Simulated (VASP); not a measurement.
# TiAl36N36 (a cell with a defect) in VASP: notebook

TiAl36N36 (a cell with a defect) is run at these levels: PBE; tasks: single point.

Everything below comes from runs of VASP 6.6.1. Logs are shortened: lines on timing, memory, paths and dates and some standing lists are left out, and cuts for length are marked.

## 1. The cell of the first run

The cell holds a defect, 73 atoms: a = 9.389 Å, b = 9.389 Å, c = 10.035 Å, α = 90.00°, β = 90.00°, γ = 120.00°.

## 2. Single point, PBE

The input, INCAR:

```
ALGO = Normal
EDIFF = 1E-6
ENCUT = 520
GGA = PE
GGA_COMPAT = F
ISIF = 2
ISMEAR = -1
LASPH = T
LCHARG = F
LREAL = Auto
LWAVE = F
NBANDS = 192
NELM = 120
PREC = Accurate
SIGMA = 0.01
```

The input, KPOINTS:

```
Automatic mesh
0
Gamma
  1 1 1
  0.25 0.25 0.25
```

The input, POSCAR:

```
TiAl36N36
1.0
    9.3892708700      0.0000000900      0.0000000000
   -4.6946355100      8.1313470500      0.0000000000
    0.0000000000      0.0000000000     10.0348065900
Al N Ti
36 36 1
Direct
    0.2221101297      0.1131645193      0.2510689147
    0.1125728149      0.2244867890      0.5015133032
    0.2223258184      0.1131441045      0.7486745193
    0.1113701136      0.2236044014      0.9992622090
    0.2203268567      0.4457416413      0.2504822567
    0.1109530272      0.5566012571      0.5008408438
    0.2226458676      0.4464321788      0.7515851883
    0.1094801534      0.5563743575      0.9998342180
    0.2211922565      0.7762679346      0.2496706815
    0.1140307242      0.8905631435      0.5029549852
    0.2232991776      0.7780811643      0.7485194590
    0.1152833345      0.8914878365      0.9922549987
    0.5571954406      0.1107832373      0.2483776820
    0.4440169043      0.2188304040      0.5026770526
    0.5571141105      0.1118085287      0.7495745865
    0.4438010840      0.2207980977      0.9934617983
    0.5244309502      0.4016725559      0.2451690501
    0.4395941964      0.5526963654      0.5000819851
    0.5556865644      0.4455638073      0.7482097370
    0.4451220923      0.5546971409      1.0011550208
    0.5475372088      0.7903342351      0.2407002047
    0.4466376946      0.8886901414      0.4996555693
    0.5566310346      0.7784899490      0.7510752631
    0.4441656255      0.8904717651      0.9960977235
    0.8915096005      0.1188516385      0.2529945124
    0.7777696917      0.2238781494      0.5018132592
    0.8896861322      0.1133711197      0.7515755219
    0.7790136818      0.2245994321      1.0004507720
    0.8823654523      0.4402178260      0.2505919748
    0.7817368522      0.5534636392      0.4991427543
    0.8888279543      0.4466477568      0.7513197123
    0.7727968997      0.5528600492      1.0067347995
    0.9308676305      0.8295594659      0.2446411874
    0.7832868119      0.8983779544      0.5023545750
    0.8889988671      0.7785147874      0.7494628753
    0.7796392992      0.8903218477      1.0013001157
    0.2228696331      0.1113793292      0.4420241646
    0.1115904408      0.2243520020      0.1903482626
    0.2213992328      0.1133317732      0.9367503913
    0.1120299218      0.2244909704      0.6911438639
    0.2201051965      0.4453660578      0.4406059011
    0.1076377275      0.5554449912      0.1907375078
    0.2225626462      0.4466525605      0.9419122247
    0.1113062261      0.5563608295      0.6908168023
    0.2237237823      0.7792652239      0.4397490834
    0.1315753613      0.8998981280      0.1809903344
    0.2233441034      0.7779409661      0.9376162775
    0.1127605553      0.8901871910      0.6919189660
    0.5557442089      0.1103380466      0.4394718484
    0.4291684342      0.1973945954      0.1814500343
    0.5571429851      0.1118405037      0.9385574017
    0.4448595485      0.2215560286      0.6915012201
    0.5466297225      0.4342958097      0.4400014051
    0.4424528018      0.5499032242      0.1929332651
    0.5530438201      0.4441631784      0.9369069464
    0.4445712097      0.5570329162      0.6899056736
    0.5591466804      0.7792659581      0.4369609878
    0.4388467791      0.8911433636      0.1854878799
    0.5563808421      0.7784428473      0.9429419406
    0.4460050151      0.8890734727      0.6899447376
    0.8915449076      0.1170049580      0.4426390245
    0.7780518965      0.2190299982      0.1900714262
    0.8892915604      0.1123825996      0.9408860963
    0.7787055621      0.2239848968      0.6915074982
    0.8909111164      0.4439319706      0.4412628146
    0.7406215417      0.5032129250      0.1862367733
    0.8884329559      0.4467538893      0.9402351620
    0.7780982494      0.5570897297      0.6883579607
    0.8979536726      0.7900903601      0.4425924865
    0.7808333786      0.9014259119      0.1924914031
    0.8894298500      0.7778837726      0.9420258293
    0.7785376396      0.8909939381      0.6919606210
    0.6806114027      0.6602614432      0.3162017097
```

Potentials or basis: VASP PAW PBE potentials, release 64 (Al, N, Ti_sv).

The run is started by

```bash
$ cat potpaw_PBE.64/Al/POTCAR potpaw_PBE.64/N/POTCAR potpaw_PBE.64/Ti_sv/POTCAR > POTCAR
$ mpirun -np 1 vasp_std > vasp.out
```

OUTCAR:

```text
EDIFF = 1E-6
   ENCUT = 520
   GGA = PE
   ISIF = 2
   ISMEAR = -1
   LASPH = T
   LREAL = Auto
   NELM = 120
   PREC = Accurate

 ion  position               nearest neighbor table
   1  0.222  0.113  0.251-  50 1.83  46 1.88  38 1.90  37 1.92  33 2.70  17 2.78   2 3.09   4 3.10
                            14 3.10  10 3.11   5 3.13  25 3.13  16 3.15  13 3.16   9 3.16  12 3.16
   2  0.113  0.224  0.502-  61 1.89  41 1.90  40 1.90  37 1.91   3 3.06  25 3.07  18 3.08  34 3.08
                             1 3.09   7 3.09  27 3.10   5 3.10   6 3.13  14 3.14  26 3.14  10 3.14
   3  0.222  0.113  0.749-  39 1.89  40 1.89  52 1.90  48 1.90  12 3.04  16 3.05  14 3.06  10 3.06
                             2 3.06   4 3.09  27 3.12  19 3.13   7 3.13  35 3.14  15 3.15  11 3.15
   4  0.111  0.224  0.999-  39 1.90  63 1.90  43 1.90  38 1.92  27 3.07   7 3.08   3 3.09   5 3.10
                             1 3.10  25 3.11  20 3.12  36 3.12  28 3.13   8 3.13  16 3.14  12 3.14
   5  0.220  0.446  0.250-  54 1.90  38 1.90  42 1.91  41 1.91  18 3.07  25 3.08  17 3.08   6 3.09
                             8 3.09   2 3.10  20 3.10   9 3.10   4 3.10   1 3.13  29 3.15  21 3.16
   6  0.111  0.557  0.501-  65 1.89  41 1.89  44 1.91  45 1.91  11 3.07  30 3.08   5 3.09   9 3.09
                            31 3.10   7 3.10  18 3.10  10 3.12  29 3.12   2 3.13  26 3.13  22 3.14
   7  0.223  0.446  0.752-  44 1.90  40 1.90  56 1.91  43 1.91   4 3.08  18 3.08   8 3.08  20 3.09
                             2 3.09   6 3.10  11 3.11  27 3.13  23 3.13   3 3.13  19 3.13  31 3.14
   8  0.109  0.556  1.000-  67 1.89  43 1.90  47 1.91  42 1.92  31 3.07   9 3.08   7 3.08   5 3.09
                            11 3.10  28 3.11  12 3.12  29 3.12   4 3.13  24 3.14  32 3.15  20 3.16
   9  0.221  0.776  0.250-  46 1.87  58 1.88  42 1.89  45 1.91  21 3.00  33 3.01   8 3.08   6 3.09
[... 33 lines left out ...]
  26  0.778  0.224  0.502-  65 1.89  61 1.89  64 1.90  49 1.91  25 3.07  15 3.07  29 3.07  30 3.08
                            34 3.08  31 3.09  27 3.09  14 3.11  13 3.11   6 3.13  22 3.13   2 3.14
  27  0.890  0.113  0.752-  63 1.90  64 1.90  72 1.90  40 1.91  34 3.05   4 3.07  28 3.08  26 3.09
                            36 3.09   2 3.10  15 3.12   3 3.12   7 3.13  31 3.13  23 3.14  35 3.14
  28  0.779  0.225  0.000-  62 1.90  67 1.90  63 1.91  51 1.91  29 3.06  13 3.07  27 3.08  31 3.08
                            25 3.09  15 3.10   8 3.11  32 3.11   4 3.13  16 3.13  24 3.14  36 3.14
  29  0.882  0.440  0.251-  66 1.82  62 1.90  65 1.91  42 1.93  30 3.04  32 3.04  25 3.06  28 3.06
                            13 3.07  26 3.07   8 3.12   6 3.12   5 3.15   9 3.17  17 3.20
  30  0.782  0.553  0.499-  65 1.87  68 1.90  53 2.00  69 2.01  73 2.50  29 3.04  31 3.07  26 3.08
                             6 3.08  19 3.10  35 3.11  10 3.14  14 3.16  18 3.21  34 3.23  17 3.30
  31  0.889  0.447  0.751-  67 1.90  68 1.91  64 1.91  44 1.91  30 3.07   8 3.07  28 3.08  26 3.09
                             6 3.10  35 3.12  19 3.12  11 3.13  15 3.13  27 3.13   7 3.14  32 3.14
  32  0.773  0.553  0.007-  66 1.85  55 1.92  67 1.92  71 1.94  29 3.04  20 3.09  16 3.11  28 3.11
                            31 3.14  36 3.14  19 3.14  17 3.14   8 3.15  35 3.17  12 3.20  33 3.29
  33  0.931  0.830  0.245-  46 1.78  70 1.91  69 2.02  73 2.20   1 2.70  25 2.92  12 2.96  10 3.00
                             9 3.01  36 3.02  34 3.15  32 3.29
  34  0.783  0.898  0.502-  61 1.88  72 1.90  69 1.91  57 1.94  73 2.69  27 3.05   2 3.08  25 3.08
                            26 3.08  35 3.09  23 3.10  22 3.12  10 3.14  33 3.15  30 3.23  18 3.24
  35  0.889  0.779  0.749-  68 1.90  72 1.90  48 1.91  71 1.93  12 3.05  10 3.08  34 3.09  36 3.10
                            30 3.11  31 3.12  23 3.12  19 3.13   3 3.14  11 3.14  27 3.14  32 3.17
[... 329 lines left out ...]
   LEPSILON=     F    determine dielectric tensor
   LRPA    =     F    only Hartree local field effects (RPA)
 non-spin polarized calculation
  energy-cutoff  :      520.00
  volume of cell :      766.13
 maximum number of plane-waves:     20622
 NGX is ok and might be reduce to    70

 number of electron     299.9999992 magnetization

 Free energy of the ion-electron system (eV)
  ---------------------------------------------------
  ext. energy  EPLUGINS =         0.00000000
  ---------------------------------------------------
  free energy    TOTEN  =      -534.89773127 eV

  energy without entropy =     -534.89771964  energy(sigma->0) =     -534.89772546

 E-fermi :  10.2604     XC(G=0): -10.9500

 val. band max:       10.1650870268   @ k =  -0.2500  -0.2500   0.2500
 cond. band min:      10.3560997729   @ k =  -0.2500  -0.2500   0.2500
 fundamental gap:      0.1910127460
 Fermi energy:        10.2604448810

 k-point     1 :       0.2500    0.2500    0.2500
  band No.  band energies     occupation
      1     -45.8702      2.00000
      2     -22.7235      2.00000
      3     -22.3753      2.00000
      4     -22.1954      2.00000
      5      -8.6951      2.00000
      6      -8.3618      2.00000
[... 979 lines left out ...]
    161      12.0213      0.00000
    162      12.0591      0.00000
 [bands above 162 left out]

------------------------ aborting loop because EDIFF is reached ----------------------------------------

  FORCE on cell =-STRESS in cart. coord.  units (eV):
  Direction    XX          YY          ZZ          XY          YZ          ZX
  --------------------------------------------------------------------------------------
  -------------------------------------------------------------------------------------
  Total       19.4812527     30.2287989     12.0684637      3.0527380      1.6915581      1.8345684
  in kB       40.7402874     63.2161583     25.2382475      6.3840567      3.5374811      3.8365523
  external PRESSURE =      43.0648977 kB  Pullay stress =       0.0000000 kB

 VOLUME and BASIS-vectors are now :
 -----------------------------------------------------------------------------
  energy-cutoff  :      520.00
  volume of cell :      766.13
      direct lattice vectors                 reciprocal lattice vectors
     9.389270870  0.000000090  0.000000000     0.106504542  0.061490427  0.000000000
    -4.694635510  8.131347050  0.000000000    -0.000000001  0.122980853  0.000000000
     0.000000000  0.000000000 10.034806590     0.000000000  0.000000000  0.099653141

 POSITION                                       TOTAL-FORCE (eV/Angst)
 -----------------------------------------------------------------------------------
      1.55419      0.92018      2.51943        -0.038835     -0.018605      0.047680
      0.00309      1.82538      5.03259         0.036435     -0.041317     -0.028996
      1.55631      0.92001      7.51280         0.022899     -0.012843     -0.012730
     -0.00406      1.81820     10.02740        -0.001645      0.018181      0.033968
     -0.02389      3.62448      2.51354         0.053410     -0.050318     -0.011325
     -1.57127      4.52592      5.02584        -0.014756      0.001885     -0.033665
[... 65 lines left out ...]
      3.12701      7.24498      6.94369        -0.065345      0.035626      0.072637
      3.29076      5.36881      3.17302        -0.534984      0.264124      1.082439
 -----------------------------------------------------------------------------------
    total drift:                                0.000857      0.007413      0.039666

  FREE ENERGIE OF THE ION-ELECTRON SYSTEM (eV)
  ---------------------------------------------------
  free  energy   TOTEN  =      -534.8977312747 eV

  energy  without entropy=     -534.8977196407  energy(sigma->0) =     -534.89772546
```

Run time: 51 min. Hardware: 1 thread of Oxide Virtual Turin-like, shared host; peak memory 1.1 GiB.

What came out:

| Property | Result |
| --- | --- |
| Free energy | -534.8977 eV |
| Pressure | 4.3 GPa |
| Largest force | 1.236 eV/Å |
| Band gap on the k mesh | 0.19 eV |

Forces in eV/Å, atoms in the order of the input:
```
Al  -0.039 -0.019  0.048
Al   0.036 -0.041 -0.029
Al   0.023 -0.013 -0.013
Al  -0.002  0.018  0.034
Al   0.053 -0.050 -0.011
Al  -0.015  0.002 -0.034
Al   0.026 -0.035 -0.038
Al   0.002  0.009  0.006
Al  -0.023 -0.011  0.010
Al  -0.055  0.031  0.061
Al   0.014 -0.016  0.002
Al  -0.044  0.019  0.057
Al  -0.038 -0.009 -0.001
Al  -0.026  0.039 -0.062
Al   0.009 -0.014 -0.025
Al  -0.059 -0.022  0.030
Al   0.321  0.135 -0.279
Al  -0.001 -0.050  0.000
Al   0.029 -0.035 -0.036
Al  -0.124 -0.063 -0.042
Al  -0.039 -0.015 -0.239
Al  -0.037  0.008 -0.012
Al   0.039 -0.032  0.008
Al  -0.058  0.016 -0.029
Al   0.036 -0.052 -0.046
Al  -0.010  0.031 -0.049
Al   0.041  0.009 -0.031
Al  -0.031 -0.011 -0.002
Al  -0.020  0.067 -0.018
Al   0.019  0.050  0.041
Al   0.048 -0.040 -0.063
Al   0.102 -0.239 -0.221
Al   0.075 -0.312  0.172
Al   0.097  0.075  0.082
Al   0.024 -0.035  0.039
Al  -0.070  0.198 -0.120
N   -0.004  0.019 -0.058
N    0.036 -0.035  0.026
N    0.015 -0.040 -0.010
N   -0.045  0.028 -0.016
N    0.035  0.018 -0.017
N   -0.035  0.024 -0.007
N   -0.008 -0.035 -0.052
N   -0.032  0.022 -0.027
N    0.099 -0.011  0.003
N   -0.121 -0.069 -0.006
N    0.028 -0.045 -0.006
N   -0.023 -0.015  0.103
N    0.067 -0.083  0.036
N    0.035  0.039  0.012
N    0.046 -0.030 -0.033
N   -0.020  0.017 -0.020
N    0.157 -0.039 -0.083
N   -0.017  0.050 -0.080
N    0.022  0.000  0.001
N   -0.034  0.023 -0.034
N    0.070 -0.020 -0.014
N   -0.068  0.032 -0.038
N    0.058 -0.046  0.037
N   -0.008  0.015 -0.024
N   -0.024 -0.023 -0.044
N   -0.046  0.062 -0.025
N    0.023  0.030 -0.032
N   -0.041  0.013 -0.041
N    0.072 -0.046 -0.022
N   -0.071  0.536 -0.137
N    0.085 -0.073 -0.062
N   -0.023  0.002  0.044
N    0.127  0.061  0.211
N   -0.008 -0.122 -0.140
N   -0.053 -0.156  0.209
N   -0.065  0.036  0.073
Ti  -0.535  0.264  1.082
```

Levels at points of the mesh, in eV from the valence-band top:
```csv
k point,band 146,band 147,band 148,band 149,band 150,band 151,band 152,band 153,band 154,band 155
"(0.25, 0.25, 0.25)",-4.35,-4.26,-4.00,-0.23,0.00,0.19,0.82,1.09,1.16,1.26
```

## 3. Single point, PBE

The input, INCAR:

```
SYSTEM = TiAl36N36
  ALGO = Normal
  EDIFF = 1E-6
  ENCUT = 520
  GGA = PE
  GGA_COMPAT = .False.
  ISIF = 2
  ISMEAR = -1
  LASPH = .True.
  LCHARG = .False.
  LREAL = Auto
  LWAVE = .False.
  NBANDS = 192
  NELM = 120
  PREC = Accurate
  SIGMA = 0.01
```

KPOINTS is that of step 2.

The input, POSCAR:

```
TiAl36N36
1.0
    9.3892708700      0.0000000900      0.0000000000
   -4.6946355100      8.1313470500      0.0000000000
    0.0000000000      0.0000000000     10.0348065900
Al N Ti
36 36 1
Direct
    0.2234672769      0.1133880985      0.2497568815
    0.1118474086      0.2254176311      0.5028373945
    0.2219463026      0.1129137613      0.7486085489
    0.1108461704      0.2233103542      0.9977150940
    0.2189386485      0.4464630470      0.2509302972
    0.1099006353      0.5564459323      0.5018514263
    0.2229588557      0.4469190600      0.7531936896
    0.1092344310      0.5567064058      0.9988213435
    0.2213343367      0.7766304822      0.2486194405
    0.1123686716      0.8900313743      0.4993124636
    0.2232387261      0.7785850168      0.7483153694
    0.1166566788      0.8925645339      0.9902148996
    0.5583912024      0.1112440466      0.2472274854
    0.4427757171      0.2178902154      0.5048511852
    0.5573257302      0.1119173667      0.7507710221
    0.4453582536      0.2224797378      0.9925207736
    0.5025623808      0.3885963710      0.2562844612
    0.4395922190      0.5549690516      0.5018355815
    0.5560167203      0.4463721604      0.7492364634
    0.4520590813      0.5585833357      1.0028293928
    0.5498004526      0.7910476470      0.2479300401
    0.4445825591      0.8897327731      0.4999094855
    0.5569444477      0.7792288179      0.7511534908
    0.4453210431      0.8905242779      0.9966510974
    0.8923318248      0.1212239391      0.2549860804
    0.7780478965      0.2247265943      0.5033936583
    0.8889936942      0.1119131817      0.7527425598
    0.7801190876      0.2256161148      1.0001596852
    0.8835623515      0.4360466844      0.2515571155
    0.7777904287      0.5535963356      0.4983217120
    0.8881139850      0.4480879856      0.7535876185
    0.7726718016      0.5668098904      1.0156925207
    0.9426283354      0.8496838067      0.2396890242
    0.7794189827      0.8950175026      0.4999088876
    0.8903298594      0.7802335678      0.7467538046
    0.7768319719      0.8798955310      1.0060529727
    0.2221366611      0.1126980529      0.4405219932
    0.1129003292      0.2242667763      0.1903607192
    0.2230233689      0.1147355997      0.9361159994
    0.1120965183      0.2247967008      0.6916444216
    0.2196902268      0.4460874635      0.4411109432
    0.1069508256      0.5554759823      0.1906407446
    0.2245521759      0.4479598469      0.9433423470
    0.1109606330      0.5565208276      0.6913582178
    0.2221140879      0.7787638310      0.4389790636
    0.1397277569      0.9058031765      0.1793123748
    0.2247087361      0.7788438915      0.9373805978
    0.1133446653      0.8905804838      0.6868157287
    0.5557859828      0.1118647309      0.4391664115
    0.4278514788      0.1948201143      0.1801349118
    0.5574088371      0.1119743069      0.9394210955
    0.4452065802      0.2218189617      0.6914486032
    0.5460491284      0.4386556039      0.4416252531
    0.4427213923      0.5519802479      0.1970727569
    0.5535132521      0.4434018039      0.9361281571
    0.4443003137      0.5575265614      0.6902275533
    0.5563961721      0.7774061187      0.4378698245
    0.4403825152      0.8896543114      0.1868383793
    0.5561138103      0.7798590948      0.9411228722
    0.4460488844      0.8898754309      0.6891133315
    0.8910136894      0.1169656041      0.4444234136
    0.7790192409      0.2173703716      0.1900171152
    0.8877923077      0.1094803745      0.9419210939
    0.7788704904      0.2246877324      0.6925810615
    0.8899363893      0.4448907294      0.4420159931
    0.7234304716      0.4740273550      0.1922802381
    0.8873793645      0.4500109143      0.9428662043
    0.7777695542      0.5579487509      0.6859713676
    0.8911674266      0.7846156216      0.4309244988
    0.7787791994      0.9056515341      0.1986533554
    0.8973391685      0.7847494247      0.9325478190
    0.7779784069      0.8905236593      0.6882432599
    0.7020988127      0.6432876256      0.2670605533
```

Potentials or basis: VASP PAW PBE potentials, release 64 (Al, N, Ti_sv).

The run is started by

```bash
$ cat potpaw_PBE.64/Al/POTCAR potpaw_PBE.64/N/POTCAR potpaw_PBE.64/Ti_sv/POTCAR > POTCAR
$ mpirun -np 1 vasp_std > vasp.out
```

Wall time 61 min (1 thread of Oxide Virtual Turin-like, shared host); peak memory 1.1 GiB.

Results (log left out):

```yaml
Free_energy: -533.9457 eV
Pressure: 4.8 GPa
Largest_force: 0.412 eV/Å
Band_gap_on_the_k_mesh: 0.60 eV
```

Forces in eV/Å, atoms in the order of the input:
```
Al  -0.024 -0.015  0.031
Al  -0.011  0.004 -0.004
Al   0.031 -0.011 -0.020
Al  -0.024  0.008 -0.009
Al   0.007 -0.028  0.012
Al  -0.025  0.008 -0.004
Al   0.031 -0.024 -0.002
Al  -0.033  0.021  0.008
Al   0.023 -0.014  0.004
Al  -0.056 -0.004 -0.052
Al   0.029 -0.007 -0.015
Al  -0.004  0.045  0.008
Al   0.012 -0.019 -0.006
Al  -0.024  0.035 -0.015
Al   0.018 -0.006 -0.006
Al  -0.035 -0.013  0.006
Al  -0.003 -0.056 -0.031
Al  -0.014  0.004  0.000
Al   0.032 -0.013  0.006
Al  -0.067 -0.008  0.016
Al   0.039 -0.003 -0.035
Al  -0.013  0.014 -0.014
Al   0.029 -0.018 -0.004
Al  -0.035  0.026  0.007
Al   0.002 -0.020  0.012
Al  -0.019  0.012  0.003
Al   0.031 -0.006 -0.010
Al  -0.031  0.019  0.014
Al   0.033 -0.017  0.004
Al  -0.023  0.023 -0.022
Al   0.010 -0.011  0.018
Al   0.032  0.003  0.078
Al   0.051 -0.017 -0.099
Al   0.004  0.003 -0.032
Al   0.022 -0.010 -0.018
Al  -0.028  0.091 -0.003
N    0.011  0.012 -0.054
N    0.018 -0.014  0.035
N    0.038 -0.020 -0.036
N   -0.045  0.025  0.000
N    0.033 -0.008  0.005
N   -0.037 -0.009  0.005
N    0.034 -0.036  0.013
N   -0.039  0.021  0.002
N    0.056 -0.024 -0.007
N   -0.019 -0.007 -0.061
N    0.045 -0.031 -0.025
N   -0.047  0.013 -0.008
N    0.056 -0.036  0.010
N    0.011  0.011  0.006
N    0.045 -0.021 -0.011
N   -0.034  0.026  0.009
N    0.056  0.022 -0.024
N   -0.017  0.050 -0.102
N    0.044  0.053  0.072
N   -0.033  0.024  0.006
N    0.055 -0.026 -0.040
N   -0.040  0.017 -0.026
N    0.056 -0.038  0.012
N   -0.023  0.010 -0.004
N    0.031 -0.017 -0.002
N   -0.014  0.030 -0.034
N    0.040 -0.003 -0.009
N   -0.039  0.027  0.011
N    0.057 -0.037  0.009
N   -0.016  0.058  0.051
N    0.003  0.017  0.016
N   -0.042  0.030  0.024
N    0.009 -0.065 -0.062
N   -0.089 -0.015 -0.053
N   -0.021 -0.023  0.053
N   -0.034  0.021 -0.007
Ti  -0.079 -0.033  0.403
```

Stress tensor (GPa, compression positive):
```
 4.32  1.27 -0.33
 1.27  7.28 -0.34
-0.33 -0.34  2.75
```

Levels at points of the mesh, in eV from the valence-band top:
```csv
k point,band 147,band 148,band 149,band 150,band 151,band 152,band 153,band 154
"(0.25, 0.25, 0.25)",-3.78,-3.41,-0.69,0.00,0.64,0.85,1.04,1.29
```

(Continued in part 2 of 2.)
